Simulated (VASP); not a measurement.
A run of VASP 6.6.1:

The input INCAR:

```
ALGO = Normal
EDIFF = 1E-6
ENCUT = 500
GGA = PE
GGA_COMPAT = False
ISIF = 2
ISMEAR = 0
IVDW = 12
LASPH = True
LCHARG = False
LREAL = False
LWAVE = False
NBANDS = 21
NELM = 120
PREC = Accurate
SIGMA = 0.1
```

Contents of KPOINTS:

```
k-points
0
Gamma
  6 6 6
```

The input POSCAR:

```
Sn
1.0
    0.0000000000      3.2456000000      3.2456000000
    3.2456000000      0.0000000000      3.2456000000
    3.2456000000      3.2456000000      0.0000000000
Sn
2
Direct
    0.5000000000      0.5000000000      0.5000000000
    0.7500000000      0.7500000000      0.7500000000
```

Potentials or basis: VASP PAW PBE potentials, release 64 (Sn_d).

Command:

```bash
$ cat potpaw_PBE.64/Sn_d/POTCAR > POTCAR
$ mpirun -np 1 vasp_std > vasp.out
```

Hardware: 1 thread of Intel Xeon 8481C (shared host).

Estimate the wall time of this run.

Run time: 18 s on 1 thread of Intel Xeon 8481C, on a shared host, peak memory 0.21 GiB. Counts: scf iterations 12, k points 16.
